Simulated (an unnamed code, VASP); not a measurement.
## One calculation of Rb2NaScF6, two programs

File POSCAR:

```
Rb2NaScF6
1.0
    0.0000000000      4.3745320000      4.3745320000
    4.3745320000      0.0000000000      4.3745320000
    4.3745320000      4.3745320000      0.0000000000
Rb Na Sc F
2 1 1 6
Direct
    0.7500000000      0.7500000000      0.7500000000
    0.2500000000      0.2500000000      0.2500000000
    0.5000000000      0.5000000000      0.5000000000
    0.0000000000      0.0000000000      0.0000000000
    0.7667690000      0.2332310000      0.2332310000
    0.2332310000      0.2332310000      0.7667690000
    0.2332310000      0.7667690000      0.7667690000
    0.2332310000      0.7667690000      0.2332310000
    0.7667690000      0.2332310000      0.7667690000
    0.7667690000      0.7667690000      0.2332310000
```

Contents of INCAR.step1:

```
ALGO = Normal
EDIFF = 1E-5
ENCUT = 1250
GGA = PE
GGA_COMPAT = False
ISMEAR = 0
LASPH = True
LCHARG = False
LREAL = False
LWAVE = True
NBANDS = 51
NELM = 120
PREC = Accurate
SIGMA = 0.1
```

INCAR.step2

```
ALGO = Normal
EDIFF = 1E-6
ENCUT = 1250
GGA_COMPAT = False
ISIF = 2
ISMEAR = 0
ISTART = 1
LASPH = True
LCHARG = False
LMIXTAU = True
LREAL = False
LWAVE = False
METAGGA = R2SCAN
NBANDS = 51
NELM = 120
PREC = Accurate
SIGMA = 0.1
```

The input KPOINTS:

```
k-points
0
Gamma
  4 4 4
```

Input for the unnamed code:

```yaml
crystal:
  lattice:
    - [0.0, 4.374532, 4.374532]
    - [4.374532, 0.0, 4.374532]
    - [4.374532, 4.374532, 0.0]
  atoms:
    - { symbol: Rb, position: [0.75, 0.75, 0.75] }
    - { symbol: Rb, position: [0.25, 0.25, 0.25] }
    - { symbol: Na, position: [0.5, 0.5, 0.5] }
    - { symbol: Sc, position: [0.0, 0.0, 0.0] }
    - { symbol: F, position: [0.766769, 0.233231, 0.233231] }
    - { symbol: F, position: [0.233231, 0.233231, 0.766769] }
    - { symbol: F, position: [0.233231, 0.766769, 0.766769] }
    - { symbol: F, position: [0.233231, 0.766769, 0.233231] }
    - { symbol: F, position: [0.766769, 0.233231, 0.766769] }
    - { symbol: F, position: [0.766769, 0.766769, 0.233231] }
basis:
  ecutwfc: 500
kpoints:
  mp_grid: { grid: [4, 4, 4] }
hamiltonian:
  xc: r2scan
scf:
  occupations: { method: gaussian, width: 0.1 }
  lower_state_search: "off"
output:
  forces: true
  stress: true
  eigenvalues: true
```

Alike in both runs: task single point; functional r2SCAN; k mesh 4 × 4 × 4; occupations gaussian, width 0.1 eV; no spin polarisation.

|  | VASP | unnamed code |
| --- | --- | --- |
| version | VASP 6.6.1 | unnamed code |
| potentials or method | VASP PAW PBE potentials, release 64 (Rb_sv, Na_sv, Sc_sv, F) | scalar-relativistic, plane waves, PAW |
| plane-wave cutoff (eV) | 1250 | 500 |
| valence electrons in the cell | 80 | 80 |

VASP gave:

```
gap on the k mesh at the Fermi level (eV) : 7.64
least direct gap on the mesh (eV)         : 7.64
pressure (GPa)                            : -2.4
rms of the force components (eV/Å)        : 0.027
```

Question: Which values does the unnamed code return?

Answer: gap on the k mesh at the Fermi level (eV): 7.61; least direct gap on the mesh (eV): 7.61; pressure (GPa): -2.8; rms of the force components (eV/Å): 0.074.

VASP's potentials were made for PBE, not for r2SCAN. Atom by atom the forces differ by 0.047 eV/Å (rms over components). The functional is the same, so the differences come from potentials, cutoffs and numerics.

Time and hardware:

|  | unnamed code | VASP |
| --- | --- | --- |
| wall time | 12 s | not given |
| run on | 1 thread | 1 core |
| processor | Arm Neoverse V2 | Intel Xeon 6975P-C (Granite Rapids) |
| launch command | `dft run input.yaml --threads 1 --pin off --max-ram 2560MiB --backend cpu --events-out ev --progress --plain --runs-dir out` | `mpirun -np 1 vasp_std > vasp.out` |

Each time is that of a single run on a host shared with other jobs, which can slow it. A run may also have computed things that aren't shown. The unnamed code was a development build.
